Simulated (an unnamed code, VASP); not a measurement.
**Hf: VASP beside the unnamed code**

```
Hf
1.0
     4.96233    0.00000    0.00000
    -2.48116    4.29750    0.00000
     0.00000    0.00000    3.08623
Hf
3
Direct
  0.66667 0.33333 0.50000
  0.33333 0.66667 0.50000
  0.00000 0.00000 0.00000
```

Alike in both runs: task relaxation of cell and atoms; functional r2SCAN; k mesh 12 × 12 × 14; occupations gaussian, width 0.1 eV; no spin polarisation.

|  | VASP | unnamed code |
| --- | --- | --- |
| version | VASP 6.6.1 | unnamed code |
| potentials or method | VASP PAW PBE potentials, release 64 (Hf_pv) | scalar-relativistic, plane waves, PAW |
| plane-wave cutoff (eV) | 600 | 500 |
| valence electrons in the cell | 30 | 78 |

The unnamed code gave:

```
gap on the k mesh at the Fermi level, each at its own relaxed structure (eV)  : none
relaxed volume (Å³/atom)                                                      : 22.06
relaxed length of the cell vector where the two differ most in proportion (Å) : 4.974
```

**Question.** Which values does VASP return?

**Answer.** gap on the k mesh at the Fermi level, each at its own relaxed structure (eV): none; relaxed volume (Å³/atom): 21.95; relaxed length of the cell vector where the two differ most in proportion (Å): 4.965.

VASP's potentials were made for PBE, not for r2SCAN. A gap of «none» marks a metal or a gap that the smearing closes. VASP's potentials hold 30 valence electrons a cell and the unnamed code's 78, so a difference there can come from the potentials and not from the codes.

Spin-orbit coupling is off throughout.
